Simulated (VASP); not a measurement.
Set up this calculation in VASP 6.6.1, as the native input.

```
Task                   : single point
Functional             : PBE
Potentials or basis    : VASP PAW PBE potentials, release 64 (Co)
Cutoff                 : 520 eV
k mesh                 : 12 × 12 × 12
Occupations            : fermi-dirac, width 0.1 eV
Spin                   : no spin polarisation
Dipole correction      : no
Further INCAR settings : ALGO = Normal; EDIFF = 1e-07; NBANDS = 16
```

The structure of Co lies in POSCAR:

```
Co
1.0
    0.0000000000      2.4293458131      2.4293458131
    2.4293458131      0.0000000000      2.4293458131
    2.4293458131      2.4293458131      0.0000000000
Co
2
Direct
    0.1250000000      0.1250000000      0.1250000000
    0.8750000000      0.8750000000      0.8750000000
```

This cell differs from its parent crystal: volume scaled by 0.96.

One way to write it, as run:

INCAR

```
PREC = Accurate ; ENCUT = 520
EDIFF = 1E-7 ; ISMEAR = -1
SIGMA = 0.1 ; LREAL = False
LASPH = True ; NELM = 100
ALGO = Normal ; ISIF = 2
LWAVE = False ; LCHARG = False
GGA = PE ; NBANDS = 16
```

KPOINTS

```
regular mesh
0
Gamma
  12 12 12
```

Potentials or basis: VASP PAW PBE potentials, release 64 (Co).

The run is started by

```bash
$ cat potpaw_PBE.64/Co/POTCAR > POTCAR
$ mpirun -np 1 vasp_std > vasp.out
```

Results of the run:

```yaml
Pressure: 4.5 GPa
Band_gap_on_the_k_mesh: zero (band 9 reaches 7.26 eV, above the bottom of band 10 at 6.48 eV)
```

Caveat: the run has no spin polarisation.

Run time: 24 s on 1 thread of Intel Xeon 6975P-C, on a shared host, peak memory 0.17 GiB.
